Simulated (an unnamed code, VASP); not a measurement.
**ZrC: VASP beside the unnamed code**

```
CELL_PARAMETERS angstrom
0.00000 2.35021 2.35021
2.35021 0.00000 2.35021
2.35021 2.35021 0.00000
ATOMIC_POSITIONS crystal
Zr 0.50000 0.50000 0.50000
C 0.00798 0.00798 0.99202
```

Change from the starting cell: all C atoms moved +0.037 Å, as atom 2 along Cartesian [0 0 1].

Alike in both runs: task single point; functional PBE; k mesh 18 × 18 × 18; occupations gaussian, width 0.15 eV; no spin polarisation.

|  | VASP | unnamed code |
| --- | --- | --- |
| version | VASP 6.6.1 | unnamed code |
| potentials or method | VASP PAW PBE potentials, release 64 (Zr_sv, C) | scalar-relativistic, plane waves, PAW |
| plane-wave cutoff (eV) | 520 | 420 |
| valence electrons in the cell | 16 | 16 |

```tsv
	VASP	unnamed code	unnamed code less VASP
gap on the k mesh at the Fermi level (eV)	none	none	-
pressure (GPa)	1.6	1.3	-0.25
traceless stress, the component that is largest in VASP (GPa)	0.24	0.24	0.000
rms of the force components (eV/Å)	0.151	0.151	-0.0005
```

Atom by atom the forces differ by 0.001 eV/Å (rms over components). A gap of «none» marks a metal or a gap that the smearing closes.

Time and hardware:

- unnamed code: 11 s of wall time on 1 thread of an Arm Neoverse V2, started by `dft run input.yaml --threads 1 --pin off --max-ram 2560MiB --backend cpu --events-out ev --progress --plain --runs-dir out`.

Each time is that of a single run on a shared host, so it is rough. A time includes anything else that the run computed. The unnamed code was a development build.
